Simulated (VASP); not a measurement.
Input of a VASP 6.6.1 run:

The input INCAR:

```
SYSTEM = Si
PREC = Accurate
ENCUT = 520
EDIFF = 1E-7
ISMEAR = 0
SIGMA = 0.03
LREAL = .FALSE.
LASPH = .TRUE.
NELM = 80
ALGO = Normal
ISIF = 2
LWAVE = .FALSE.
LCHARG = .TRUE.
GGA = CA
LELF = .TRUE.
LVHAR = .TRUE.
NBANDS = 26
```

KPOINTS

```
regular mesh
0
G
  10 10 6
  0 0 0
```

File POSCAR:

```
Si
1.0
    6.7900273406     -1.9274885678      0.0019555789
    6.7900273406      1.9274885678      0.0019555789
   -0.7316849916      0.0000000000      6.2471364583
Si
8
Direct
    0.0552606043      0.0552606043      0.8732930182
    0.9447393957      0.9447393957      0.1267069818
    0.5589873877      0.5589873877      0.6532364403
    0.4410126123      0.4410126123      0.3467635597
    0.2124950295      0.2124950295      0.0571328851
    0.7875049705      0.7875049705      0.9428671149
    0.7270489246      0.7270489246      0.5856835384
    0.2729510754      0.2729510754      0.4143164616
```

Potentials or basis: VASP PAW LDA potentials, release 64 (Si).

The run is started by

```bash
$ cat potpaw_LDA.64/Si/POTCAR > POTCAR
$ mpirun -np 1 vasp_std > vasp.out
```

Task: What does it give for the pressure?

Result: 0.1 GPa.

Task: Predict the largest force.

Result: 0.213 eV/Å.

Task: Estimate the band gap on the k mesh.

Result: 0.02 eV (least direct gap 0.27 eV).

Stress tensor (GPa, compression positive):
```
 1.83  0.00  0.33
 0.00 -1.74  0.00
 0.33  0.00  0.06
```

Caveat: the cell differs from its parent crystal (strain -0.0100 x Voigt [1, -1, 0, 0, 0, 0]). A k mesh can miss the band edges.

Run time: the LDA single point behind this (8 atoms in its input) took 33 min of wall time on one MPI rank of Intel Xeon 8481C. The host was shared, so the time is rough.
